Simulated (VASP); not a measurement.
Write the native input for VASP 6.6.1 that does the following.

| Quantity | Value |
| --- | --- |
| Task | single point |
| Functional | PBE |
| Potentials or basis | VASP PAW PBE potentials, release 64 (Si, H, C) |
| Cutoff | 600 eV |
| k mesh | 6 × 6 × 4 |
| Occupations | gaussian, width 0.1 eV |
| Spin | collinear spin |
| Starting moments | [0.0, 0.0, 0.0, 0.0, 1.0, 1.0] μB |
| Dipole correction | no |
| Further INCAR settings | ALGO = Normal; EDIFF = 1e-06; NBANDS = 22 |

The structure of SiHC lies in POSCAR:

```
SiHC
1.0
    3.1286895670      0.0000000000      0.0000000000
   -1.5643447835      2.7095246456      0.0000000000
    0.0000000000      0.0000000000      7.3499508613
Si H C
2 2 2
Direct
    0.0000000000      0.0000000000      0.0473302860
    0.0000000000      0.0000000000      0.5473302860
    0.6666666667      0.3333333333      0.8204614955
    0.3333333333      0.6666666667      0.3204614955
    0.6666666667      0.3333333333      0.9768482085
    0.3333333333      0.6666666667      0.4768482085
```

The cell was built from a structure type or drawn by symmetry, and may not be a known phase.

One way to write it, as run:

INCAR

```
PREC = Accurate ; ENCUT = 600
EDIFF = 1E-6 ; ISMEAR = 0
SIGMA = 0.1 ; LREAL = False
LASPH = True ; NELM = 200
ALGO = Normal ; ISIF = 2
LWAVE = False ; LCHARG = True
ISPIN = 2 ; MAGMOM = 0 0 0 0 1 1
LORBIT = 11 ; GGA = PE
LELF = True ; LVHAR = True
NBANDS = 22 ; GGA_COMPAT = False
```

KPOINTS

```
regular mesh
0
Gamma
  6 6 4
```

Potentials or basis: VASP PAW PBE potentials, release 64 (Si, H, C).

The run is started by

```sh
$ cat potpaw_PBE.64/Si/POTCAR potpaw_PBE.64/H/POTCAR potpaw_PBE.64/C/POTCAR > POTCAR
$ mpirun -np 1 vasp_std > vasp.out
```

It gave:

| Item | Value |
| --- | --- |
| Pressure | 0.1 GPa |
| Largest force | 0.017 eV/Å |
| Band gap on the k mesh | zero (filled and empty bands overlap) |
| Net moment | 0.00 μB per cell |
| Valence electrons inside the program's atomic spheres | Si 1.66; H 0.61; C 2.53 |

Caveat: the k points lie up to 0.39 Å⁻¹ apart, too coarse for converged energies and pressures of a metal.

Run time: 3.2 min on 1 thread of AMD EPYC 7R13, on a shared host, peak memory 0.23 GiB.
